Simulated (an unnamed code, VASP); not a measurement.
## SiC: VASP beside the unnamed code

```
Si C
1.0
     2.78466    0.00000    0.00000
    -1.39233    2.67954    0.00000
     0.00000    0.00000    9.65614
Si C
4 4
Direct
  0.66667 0.33333 0.93784
  0.33333 0.66667 0.43784
  0.00000 0.00000 0.68790
  0.00000 0.00000 0.18790
  0.66667 0.33333 0.74981
  0.33333 0.66667 0.24981
  0.00000 0.00000 0.50045
  0.00000 0.00000 0.00045
```

Change from the starting cell: normal strain along x -0.1000, normal strain along z -0.0467.

Alike in both runs: task single point; functional PBE; k mesh 12 × 12 × 4; occupations gaussian, width 0.05 eV; no spin polarisation.

```csv
,VASP,unnamed code
version,VASP 6.6.1,unnamed code
potentials or method,"VASP PAW PBE potentials, release 64 (Si, C)","scalar-relativistic, plane waves, PAW"
plane-wave cutoff (eV),600,520
valence electrons in the cell,32,32
```

```tsv
	VASP	unnamed code	unnamed code less VASP
gap on the k mesh at the Fermi level (eV)	1.47	1.47	+0.007
least direct gap on the mesh (eV)	2.49	2.51	+0.011
pressure (GPa)	45.5	45.9	+0.39
traceless stress, the component that is largest in VASP (GPa)	35.72	35.60	-0.118
rms of the force components (eV/Å)	0.816	0.818	+0.0021
```

Atom by atom the forces differ by 0.003 eV/Å (rms over components). Both programs put the cell under a high pressure, so it lies far from rest at this level.

Time and hardware:

- unnamed code: 14 s of wall time on 2 threads of an Intel Xeon Platinum 8488C (Sapphire Rapids), started by `dft run input.yaml --threads 2 --pin off --max-ram 4096MiB --backend cpu --events-out ev --progress --plain --runs-dir out`.

Each time is that of a single run on a host shared with other jobs, which can slow it. A run may also have computed things that aren't shown. The unnamed code was a development build. These times show the scale of the cost.
